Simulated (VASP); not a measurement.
Here is a VASP 6.6.1 calculation.

INCAR

```
ALGO = Normal
EDIFF = 1E-6
ENCUT = 500
GGA = PE
GGA_COMPAT = False
ISIF = 2
ISMEAR = 0
LASPH = True
LCHARG = True
LELF = True
LREAL = False
LVHAR = True
LWAVE = False
NBANDS = 49
NELM = 120
PREC = Accurate
SIGMA = 0.2
```

KPOINTS

```
k-points
0
Gamma
  3 3 3
```

POSCAR

```
Ta6Mo
1.0
    6.3278300875      0.0000000000      0.0000000000
    0.0000000000      6.3278300875      0.0000000000
    0.0000000000      0.0000000000      6.3278300875
Ta Mo
6 1
Direct
    0.2018517300      0.5000000000      0.5000000000
    0.5000000000      0.2018517300      0.5000000000
    0.7981482700      0.5000000000      0.5000000000
    0.5000000000      0.7981482700      0.5000000000
    0.5000000000      0.5000000000      0.2018517300
    0.5000000000      0.5000000000      0.7981482700
    0.0000000000      0.0000000000      0.0000000000
```

Potentials or basis: VASP PAW PBE potentials, release 64 (Ta_pv, Mo_sv).

Command:

```sh
$ cat potpaw_PBE.64/Ta_pv/POTCAR potpaw_PBE.64/Mo_sv/POTCAR > POTCAR
$ mpirun -np 1 vasp_std > vasp.out
```

Task: What does it give for the pressure?

Result: 0.3 GPa.

Task: Predict the largest force.

Result: 0.045 eV/Å.

Task: Predict the band gap on the k mesh.

Result: Zero (bands 40 and 41 overlap by 0.06 eV).

Forces in eV/Å, atoms in the order of the input:
```
Ta   0.045  0.000  0.000
Ta   0.000  0.045  0.000
Ta  -0.045  0.000  0.000
Ta   0.000 -0.045  0.000
Ta   0.000  0.000  0.045
Ta   0.000  0.000 -0.045
Mo   0.000  0.000  0.000
```

Caveat: spin-orbit coupling is left out, which moves the levels of the heavy elements.

Run time: the PBE single point behind this (7 atoms in its input) needed 97 s (wall time) on one MPI rank of Intel Xeon 8481C. The host was shared with other jobs.
